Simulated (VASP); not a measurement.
A run of VASP 6.6.1 is set up as follows.

The input POSCAR:

```
H4C2SO2
1.0
    7.4959980000      0.0000000000      0.0000000000
    0.0000000000      7.4959980000      0.0000000000
    0.0000000000      0.0000000000      7.4959980000
C H S O
6 12 3 6
Direct
    0.6641810737      0.6840850278      0.7055498147
    0.6808566384      0.7346586805      0.8763209382
    0.7126602755      0.2405283459      0.6040556574
    0.7762808901      0.0905950082      0.5405284260
    0.2483591911      0.2694371050      0.3897146184
    0.1256803964      0.2755603723      0.2616863025
    0.5478123127      0.6174628115      0.6551095665
    0.7777616803      0.7205444825      0.6094452000
    0.5665689879      0.7147013646      0.9697307817
    0.7956245453      0.8025082184      0.9327510493
    0.8030951983      0.3286820514      0.6914489572
    0.5826308918      0.2939301745      0.5826709132
    0.9069639560      0.0438367246      0.5893011177
    0.7074441589      0.0067769495      0.4484926490
    0.3470518535      0.3741463111      0.4084712936
    0.2351254629      0.1673159465      0.4931831625
    0.1267476325      0.3636607160      0.1526147686
    0.0240261537      0.1720384664      0.2707578097
    0.1644744302      0.9389943807      0.9062969334
    0.2475721045      0.7624601821      0.3688634922
    0.5746399612      0.2358058260      0.0116995762
    0.0937300143      1.1101256964      0.8521747204
    0.1655816877      0.8039623276      0.7729991390
    0.0620998031      0.7989196369      0.3448106576
    0.3546959324      0.6711047682      0.2379803196
    0.4311767426      0.3402615636     -0.0598986286
    0.5301628949      0.0590715206      0.0737193366
```

INCAR.step1

```
PREC = Accurate ; ENCUT = 580
ISMEAR = -1 ; SIGMA = 0.05
LREAL = False ; LASPH = True
NELM = 120 ; NBANDS = 64
GGA = PE ; ALGO = Normal
EDIFF = 1E-5 ; LWAVE = True
LCHARG = False ; GGA_COMPAT = False
```

The input INCAR.step2:

```
PREC = Accurate ; ENCUT = 580
EDIFF = 1E-6 ; ISMEAR = -1
SIGMA = 0.05 ; LREAL = False
LASPH = True ; NELM = 120
ALGO = Normal ; ISIF = 2
LWAVE = False ; LCHARG = False
METAGGA = R2SCAN ; LMIXTAU = True
NBANDS = 64 ; ISTART = 1
GGA_COMPAT = False
```

The input KPOINTS:

```
Automatic mesh
0
Gamma
  1 1 1
```

Potentials or basis: VASP PAW PBE potentials, release 64 (C, H, S, O).

Command:

```sh
$ cat potpaw_PBE.64/C/POTCAR potpaw_PBE.64/H/POTCAR potpaw_PBE.64/S/POTCAR potpaw_PBE.64/O/POTCAR > POTCAR
$ cp INCAR.step1 INCAR
$ mpirun -np 1 vasp_gam > vasp.out
$ cp INCAR.step2 INCAR
$ mpirun -np 1 vasp_gam > vasp.out
```

Problem. Estimate the largest force.

Solution. 2.934 eV/Å.

Problem. Estimate the pressure.

Solution. -0.4 GPa.

Stress tensor (GPa, compression positive):
```
-0.91 -0.33  0.40
-0.33  0.24  0.29
 0.40  0.29 -0.50
```

Caveat: the k points lie up to 0.84 Å⁻¹ apart, too coarse for converged energies, forces and pressures; the PAW data sets were made with another functional, which shifts forces and pressure a little.

Time and hardware: the r2SCAN single point behind this (27 atoms in its input) took 5 min on one MPI rank of Intel Xeon 8481C. The host was shared with other jobs, which can slow a run.
